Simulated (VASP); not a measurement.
# Hf6InO16 (a cell with a defect): single point with PBE

Hf6InO16 (a cell with a defect):

```xyz
23
Lattice="0.0000 5.0697 5.1017 5.2943 0.0000 5.1017 5.2943 5.0697 0.0000" Properties=species:S:1:pos:R:3 pbc="T T T"
Hf    0.1021    1.2622    1.2133
Hf    7.7428    6.4540    8.9535
Hf    2.7435    3.6617    1.2818
Hf    2.8852    3.6467    6.3841
Hf    5.1672    3.5640    3.7028
Hf   10.3638    8.7822    8.9480
In    7.6327    6.4286    3.7170
O     1.9832    0.4165    1.5644
O     7.3979    5.2262    7.3185
O     5.9245    5.3173    4.3066
O     5.8843    5.5526    9.4660
O     3.7353    2.4763    2.6220
O     9.1828    7.1433    7.5707
O     4.1776    2.4931    5.1696
O     3.9200    7.5087    4.9531
O     6.6690    2.7532    5.0738
O     6.8229    8.1471    4.8925
O     1.0657    2.6648    2.4460
O     6.7840    7.9757    7.6927
O     4.7322    4.5534    1.8102
O     4.4358    4.5725    7.2518
O     8.6479    4.8929    4.7189
O     3.5410    4.7882    4.4095
```

* Program: VASP 6.6.1
* Task: single point
* Functional: PBE
* Potentials or basis: VASP PAW PBE potentials, release 64 (Hf_pv, In_d, O)
* Cutoff: 520 eV
* k mesh: 1 × 1 × 1
* Occupations: fermi-dirac, width 0.01 eV
* Spin: collinear spin
* Starting moments: [0.0, 0.0, 0.0, 0.0, 0.0, 0.0, 0.0, 0.02, 0.0, 0.01, 0.0, 0.13, 0.04, 0.03, 0.02, 0.06, 0.13, 0.28, 0.14, 0.01, 0.15, 0.02, 0.03] μB
* Fixed moment: 1 μB

```json
{
  "Largest force": "0.181 eV/Å",
  "Net moment": "1.00 μB per cell",
  "Site moments": "Hf -0.00, -0.01, -0.02 (each value once); In -0.00; O +0.00, +0.05, +0.27, +0.01, +0.07, +0.02, +0.03, +0.30 (each value once) μB",
  "Valence electrons inside the program's atomic spheres": "Hf 8.71, 8.64, 8.68, 8.72, 8.59 (each value once); In 11.45; O 5.10, 5.11, 5.01, 5.13, 5.12, 5.14, 5.17, 5.08, 5.07, 5.05 (each value once)"
}
```

Forces on the atoms (eV/Å):
```
Hf   0.016  0.047 -0.009
Hf   0.000  0.033 -0.070
Hf   0.027  0.016 -0.026
Hf   0.000 -0.033 -0.015
Hf  -0.064  0.015 -0.017
Hf  -0.011  0.027 -0.025
In   0.011 -0.011 -0.002
O   -0.055 -0.071 -0.057
O    0.085 -0.060  0.057
O   -0.068 -0.157 -0.027
O    0.038 -0.023  0.037
O    0.063  0.168 -0.022
O   -0.025  0.012 -0.012
O    0.068  0.068  0.049
O   -0.081  0.068 -0.079
O    0.042 -0.037 -0.022
O   -0.008  0.105  0.062
O   -0.078  0.028 -0.055
O    0.033  0.013  0.066
O   -0.004  0.048  0.040
O   -0.062 -0.117  0.059
O    0.077 -0.140  0.083
O   -0.004  0.001 -0.017
```

It took 4.3 min on 1 thread of Intel Xeon 8259CL, with other jobs on the host, peak memory 0.53 GiB.

Caveat: the k points lie up to 1.06 Å⁻¹ apart; the cell carries a net charge on a neutralising background, which shifts energy and pressure; the total moment is fixed, so each spin has its own Fermi level.
